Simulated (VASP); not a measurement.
Write the native input for VASP 6.6.1 that does the following.

```
Task                   : single point
Functional             : r2SCAN
Potentials or basis    : VASP PAW PBE potentials, release 64 (Sc_sv)
Cutoff                 : 520 eV
k mesh                 : 6 × 6 × 2
Occupations            : gaussian, width 0.1 eV
Spin                   : no spin polarisation
Dipole correction      : no
Further INCAR settings : ALGO = Normal; EDIFF = 1e-07; NBANDS = 30
```

The system is Sc.

```
Sc
1.0
     5.16012    0.00000    0.00000
    -2.58006    4.46880    0.00000
     0.00000    0.00000    4.62481
Sc
4
Direct
  0.00000 0.00000 0.25000
  0.00000 0.00000 0.75000
  0.33333 0.66667 0.75000
  0.66667 0.33333 0.25000
```

One way to write it, as run:

POSCAR

```
Sc
1.0
    5.1601210270      0.0000000000      0.0000000000
   -2.5800605135      4.4687958959      0.0000000000
    0.0000000000      0.0000000000      4.6248092858
Sc
4
Direct
    0.0000000000      0.0000000000      0.2500000000
    0.0000000000      0.0000000000      0.7500000000
    0.3333333333      0.6666666667      0.7500000000
    0.6666666667      0.3333333333      0.2500000000
```

INCAR.step1

```
SYSTEM = Sc
PREC = Accurate
ENCUT = 520
ISMEAR = 0
SIGMA = 0.1
LREAL = .False.
LASPH = .True.
NELM = 60
NBANDS = 30
GGA = PE
ALGO = Normal
EDIFF = 1E-4
LWAVE = .True.
LCHARG = .False.
```

INCAR.step2

```
SYSTEM = Sc
PREC = Accurate
ENCUT = 520
EDIFF = 1E-7
ISMEAR = 0
SIGMA = 0.1
LREAL = .False.
LASPH = .True.
NELM = 60
ALGO = Normal
ISIF = 2
LWAVE = .False.
LCHARG = .True.
METAGGA = R2SCAN
LMIXTAU = .True.
LELF = .True.
LVHAR = .True.
NBANDS = 30
ISTART = 1
```

KPOINTS

```
Automatic mesh
0
Gamma
  6 6 2
  0 0 0
```

Potentials or basis: VASP PAW PBE potentials, release 64 (Sc_sv).

Launch:

```console
$ cat potpaw_PBE.64/Sc_sv/POTCAR > POTCAR
$ cp INCAR.step1 INCAR
$ mpirun -np 1 vasp_std > vasp.out
$ cp INCAR.step2 INCAR
$ mpirun -np 1 vasp_std > vasp.out
```

Results of the run:

- Pressure: 0.3 GPa
- Band gap on the k mesh: zero (bands 22 and 23 overlap by 0.03 eV)

Caveat: the k points lie up to 0.68 Å⁻¹ apart; the PAW data sets were made with another functional, which shifts forces and pressure a little.

Wall time 7.6 min on 1 thread of AMD EPYC 7R43 64-Core Processor (Zen 3), with other jobs on the host, peak memory 0.21 GiB.
